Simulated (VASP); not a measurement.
# P (Cmce) in VASP: a series of runs

The runs below take P through single point, with PBE+D3(BJ).

All numbers are computed with VASP 6.6.1; they aren't measurements. Logs are shortened: lines on timing, memory, paths and dates and some standing lists are left out, and cuts for length are marked.

## (1) The cell of the first run

It takes space group Cmce (No. 64, orthorhombic). Conventional cell: a = 3.317 Å, b = 10.455 Å, c = 4.312 Å, α = 90.00°, β = 90.00°, γ = 90.00°. P (site symmetry m) has 3 P at 2.23 to 2.26 Å within 2.9 Å.

## (2) Single point, PBE+D3(BJ) (18.69 Å³/atom)

File INCAR:

```
PREC = Accurate ; ENCUT = 520
EDIFF = 1E-6 ; ISMEAR = 0
SIGMA = 0.1 ; LREAL = F
LASPH = T ; NELM = 80
ALGO = Normal ; ISIF = 2
LWAVE = F ; LCHARG = T
GGA = PE ; IVDW = 12
LELF = T ; LVHAR = T
NBANDS = 18
```

File KPOINTS:

```
regular mesh
0
Gamma
  14 14 10
```

File POSCAR:

```
P
1.0
    1.6586716458     -5.2277190630      0.0000000000
    1.6586716458      5.2277190630      0.0000000000
    0.0000000000      0.0000000000      4.3116897284
P
4
Direct
    0.8968782702      0.1031217298      0.0773816678
    0.6031217298      0.3968782702      0.5773816678
    0.1031217298      0.8968782702      0.9226183322
    0.3968782702      0.6031217298      0.4226183322
```

Potentials or basis: VASP PAW PBE potentials, release 64 (P).

Started as:

```
$ cat potpaw_PBE.64/P/POTCAR > POTCAR
$ mpirun -np 1 vasp_std > vasp.out
```

OUTCAR:

```text
PREC = Accurate
   ENCUT = 520
   EDIFF = 1E-6
   ISMEAR = 0
   LREAL = F
   LASPH = T
   NELM = 80
   ISIF = 2
   GGA = PE
   IVDW = 12
 IVDW          = 12

 ion  position               nearest neighbor table
   1  0.897  0.103  0.077-   4 2.23   4 2.23   3 2.26
   2  0.603  0.397  0.577-   3 2.23   3 2.23   4 2.26
   3  0.103  0.897  0.923-   2 2.23   2 2.23   1 2.26
   4  0.397  0.603  0.423-   1 2.23   1 2.23   2 2.26

  LATTYP: Found a base centered orthorhombic cell.
 ALAT       =     3.3173432916
 B/A-ratio  =     3.1517504240
 C/A-ratio  =     1.2997417962

  Lattice vectors:

 A1 = (   1.6586716458,  -5.2277190630,   0.0000000000)
 A2 = (   1.6586716458,   5.2277190630,   0.0000000000)
 A3 = (   0.0000000000,   0.0000000000,   4.3116897284)

Analysis of symmetry for initial positions (statically):
=====================================================================
 Subroutine PRICEL returns:
 Original cell was already a primitive cell.

 Routine SETGRP: Setting up the symmetry group for a
 base centered orthorhombic supercell.

 Subroutine GETGRP returns: Found  8 space group operations
 (whereof  4 operations were pure point group operations)
 out of a pool of  8 trial point group operations.

The static configuration has the point symmetry C_2h.
 The point group associated with its full space group is D_2h.

Analysis of symmetry for dynamics (positions and initial velocities):
=====================================================================
 Subroutine PRICEL returns:
 Original cell was already a primitive cell.

 Routine SETGRP: Setting up the symmetry group for a
 base centered orthorhombic supercell.

 Subroutine GETGRP returns: Found  8 space group operations
 (whereof  4 operations were pure point group operations)
 out of a pool of  8 trial point group operations.

The dynamic configuration has the point symmetry C_2h.
 The point group associated with its full space group is D_2h.

 Subroutine INISYM returns: Found  8 space group operations
 (whereof  4 operations are pure point group operations),
 and found     1 'primitive' translations

----------------------------------------------------------------------------------------

                                     Primitive cell

  volume of cell :      74.7739

  direct lattice vectors                    reciprocal lattice vectors
     1.658671646 -5.227719063  0.000000000     0.301446040 -0.095644007  0.000000000
     1.658671646  5.227719063  0.000000000     0.301446040  0.095644007  0.000000000
[... 92 lines left out ...]
   NSW    =      0    number of steps for IOM
   IBRION =     -1    ionic relax: 0-MD 1-quasi-New 2-CG
   NFREE  =      0    steps in history (QN), initial steepest desc. (CG)
   ISIF   =      2    stress and relaxation
   ISYM   =      2    0-nonsym 1-usesym 2-fastsym
   POTIM  = 0.5000    time-step for ionic-motion
   TEBEG  =    0.0;   TEEND  =   0.0 temperature during run
   PSTRESS=    0.0 pullay stress
   NELECT =      20.0000    total number of electrons
   NUPDOWN=      -1.0000    fix difference up-down
   EMIN   =  10.00;   EMAX   =-10.00  energy-range for DOS
   EFERMI =   0.00;   METHOD = LEGACY
   ISMEAR =     0;   SIGMA  =   0.10  broadening in eV -4-tet -1-fermi 0-gaus
   EFERMI_NEDOS =   21; number of points for ismear=-14 and -15
   IALGO  =     38    algorithm
   IMIX   =      4    mixing-type and parameters
     AMIX     =   0.40;   BMIX     =  1.00
     AMIX_MAG =   1.60;   BMIX_MAG =  1.00
  volume/ion in A,a.u.               =      18.69       126.15
  Fermi-wavevector in a.u.,A,eV,Ry     =   1.054795  1.993274 15.137743  1.112593
  Thomas-Fermi vector in A             =   2.189969
   LORBIT       =      0    0 simple, 1 ext, 2 COOP (PROOUT), +10 PAW based schemes
   GGA     = PE    functional components
   LHFCALC =     F    Hartree Fock is set to
   AEXX    =    0.0000 exact exchange contribution
   IVDW    =    12    specifies the selected vdW correction
   LEPSILON=     F    determine dielectric tensor
   LRPA    =     F    only Hartree local field effects (RPA)
 non-spin polarized calculation
 Gauss-broadening in eV      SIGMA  =   0.10
  energy-cutoff  :      520.00
  volume of cell :       74.77
 maximum number of plane-waves:      2040
 NGX is ok and might be reduce to    42

 number of electron      19.9999998 magnetization

 Free energy of the ion-electron system (eV)
  ---------------------------------------------------
  ext. energy  EPLUGINS =         0.00000000
  ---------------------------------------------------
  free energy    TOTEN  =       -21.45323256 eV

  energy without entropy =      -21.45268497  energy(sigma->0) =      -21.45295876

 E-fermi :   6.8209     XC(G=0):  -9.9532

 val. band max:        6.8064244899   @ k =  -0.4286   0.4286   0.0000
 cond. band min:       6.8305193159   @ k =  -0.4286   0.3571   0.0000
 fundamental gap:      0.0240948260
 Fermi energy:         6.8209428620

 k-point     1 :       0.0000    0.0000    0.0000
  band No.  band energies     occupation
      1      -9.0494      2.00000
      2      -5.9719      2.00000
      3      -2.5985      2.00000
      4      -0.2498      2.00000
      5       1.8020      2.00000
      6       2.1858      2.00000
[... 481 lines left out ...]
      5       1.3187      2.00000
      6       1.4310      2.00000
[... 10 lines left out ...]
     17      13.0869      0.00000
     18      14.3240      0.00000

 [... further k-points ...]

------------------------ aborting loop because EDIFF is reached ----------------------------------------

 Edisp (eV)   -1.49753

 E8    (eV) :    -0.5673

  FORCE on cell =-STRESS in cart. coord.  units (eV):
  Direction    XX          YY          ZZ          XY          YZ          ZX
  --------------------------------------------------------------------------------------
  -------------------------------------------------------------------------------------
  Total      -0.79128    -0.79337    -0.78173     0.00000    -0.00000     0.00000
  in kB     -16.95469   -16.99952   -16.75003     0.00000    -0.00000     0.00000
  external pressure =      -16.90 kB  Pullay stress =        0.00 kB

 VOLUME and BASIS-vectors are now :
 -----------------------------------------------------------------------------
  energy-cutoff  :      520.00
  volume of cell :       74.77
      direct lattice vectors                 reciprocal lattice vectors
     1.658671646 -5.227719063  0.000000000     0.301446040 -0.095644007  0.000000000
     1.658671646  5.227719063  0.000000000     0.301446040  0.095644007  0.000000000
     0.000000000  0.000000000  4.311689728     0.000000000  0.000000000  0.231927635

 POSITION                                       TOTAL-FORCE (eV/Angst)
 -----------------------------------------------------------------------------------
      1.65867     -4.14954      0.33365         0.000000     -0.040467      0.040569
      1.65867     -1.07818      2.48949         0.000000      0.040467      0.040569
      1.65867      4.14954      3.97804         0.000000      0.040467     -0.040569
      1.65867      1.07818      1.82220         0.000000     -0.040467     -0.040569
 -----------------------------------------------------------------------------------
    total drift:                               -0.000000     -0.000000      0.000000

  FREE ENERGIE OF THE ION-ELECTRON SYSTEM (eV)
  ---------------------------------------------------
  free  energy   TOTEN  =       -22.9507627093 eV

  energy  without entropy=      -22.9502151180  energy(sigma->0) =      -22.95048891
```

stdout:

```text
POSCAR found type information on POSCAR P
 POSCAR found :  1 types and       4 ions
 scaLAPACK will be used
 LDA part: xc-table for (Slater+PW92), standard interpolation
 POSCAR, INCAR and KPOINTS ok, starting setup
 FFT: planning ... GRIDC
 FFT: planning ... GRID_SOFT
 FFT: planning ... GRID
 WAVECAR not read
 entering main loop
```

It took 5.8 min on 1 thread of AMD EPYC 7R13 (Zen 3), shared host; peak memory 0.43 GiB.

What came out:

- Free energy: -22.9508 eV
- Pressure: -1.7 GPa
- Largest force: 0.057 eV/Å
- Band gap on the k mesh: zero (bands 10 and 11 overlap by 0.03 eV)
- Dispersion energy per atom: -0.374 eV

Forces on the atoms (eV/Å):
```
P    0.000 -0.040  0.041
P    0.000  0.040  0.041
P    0.000  0.040 -0.041
P    0.000 -0.040 -0.041
```

Levels at points of the mesh, in eV from the Fermi level:
| k point | band 6 | band 7 | band 8 | band 9 | band 10 | band 11 | band 12 | band 13 | band 14 | band 15 |
| --- | --- | --- | --- | --- | --- | --- | --- | --- | --- | --- |
| (0.00, 0.00, 0.00) | -4.64 | -4.04 | -2.92 | -2.59 | -1.39 | 0.77 | 1.15 | 1.90 | 3.13 | 5.30 |
| (0.50, 0.00, 0.00) | -5.21 | -3.33 | -3.33 | -2.71 | -2.71 | 0.79 | 0.79 | 1.06 | 1.06 | 3.23 |
| (0.50, 0.50, 0.00) | -5.47 | -4.24 | -2.24 | -1.77 | -0.24 | 0.28 | 0.68 | 2.31 | 2.91 | 5.57 |
| (0.00, 0.00, 0.50) | -4.91 | -3.13 | -3.13 | -1.18 | -1.18 | 1.43 | 1.43 | 2.44 | 2.44 | 4.93 |
| (0.50, 0.00, 0.50) | -5.70 | -5.68 | -5.68 | -2.06 | -2.06 | 1.61 | 1.61 | 4.14 | 4.14 | 5.70 |
| (0.50, 0.50, 0.50) | -3.19 | -2.61 | -2.61 | -1.53 | -1.53 | 1.34 | 1.34 | 2.52 | 2.52 | 2.88 |

## (3) Single point, PBE+D3(BJ)

This run uses another cell than the first one, of 19.03 Å³/atom.

File INCAR:

```
SYSTEM = P
PREC = Accurate
ENCUT = 520
EDIFF = 1E-7
ISMEAR = 0
SIGMA = 0.1
LREAL = .FALSE.
LASPH = .TRUE.
NELM = 80
ALGO = Normal
ISIF = 2
LWAVE = .FALSE.
LCHARG = .FALSE.
GGA = PE
IVDW = 12
NBANDS = 18
```

File KPOINTS:

```
regular mesh
0
G
  14 14 10
  0 0 0
```

File POSCAR:

```
P
1.0
    1.6582000000     -5.2420000000      0.0000000000
    1.6582000000      5.2420000000      0.0000000000
    0.0000000000      0.0000000000      4.3793000000
P
4
Direct
    0.8975954316      0.1024045684      0.0797889959
    0.6024045684      0.3975954316      0.5797889959
    0.1024045684      0.8975954316      0.9202110041
    0.3975954316      0.6024045684      0.4202110041
```

Potentials or basis: VASP PAW PBE potentials, release 64 (P).

Started as:

```
$ cat potpaw_PBE.64/P/POTCAR > POTCAR
$ mpirun -np 1 vasp_std > vasp.out
```

Run time: 7.2 min. Hardware: 1 thread of AMD EPYC 7R13 (Zen 3), shared host; peak memory 0.44 GiB.

It converged, with:

* Free energy: -22.9374 eV
* Pressure: -2.1 GPa
* Largest force: 0.056 eV/Å
* Band gap on the k mesh: zero (bands 10 and 11 overlap by 0.02 eV)
* Dispersion energy per atom: -0.367 eV

Forces on the atoms (eV/Å):
```
P    0.000 -0.039  0.040
P    0.000  0.039  0.040
P    0.000  0.039 -0.040
P    0.000 -0.039 -0.040
```

Stress tensor (GPa, compression positive):
```
-2.21  0.00  0.00
 0.00 -1.69  0.00
 0.00  0.00 -2.29
```

Levels at points of the mesh, in eV from the Fermi level:
```tsv
k point	band 6	band 7	band 8	band 9	band 10	band 11	band 12	band 13	band 14	band 15
(0.00, 0.00, 0.00)	-4.77	-4.03	-2.92	-2.59	-1.46	0.67	1.12	1.86	2.99	5.21
(0.50, 0.00, 0.00)	-5.32	-3.38	-3.38	-2.75	-2.75	0.72	0.72	1.10	1.10	3.22
(0.50, 0.50, 0.00)	-5.59	-4.21	-2.27	-1.71	-0.15	0.21	0.68	2.23	2.79	5.48
(0.00, 0.00, 0.50)	-4.86	-3.16	-3.16	-1.32	-1.32	1.38	1.38	2.49	2.49	4.80
(0.50, 0.00, 0.50)	-5.68	-5.63	-5.63	-2.03	-2.03	1.59	1.59	3.87	3.87	5.46
(0.50, 0.50, 0.50)	-3.22	-2.64	-2.64	-1.67	-1.67	1.34	1.34	2.47	2.47	2.91
```

The gap in the log of VASP goes by the Fermi energy; the results here count the filled bands.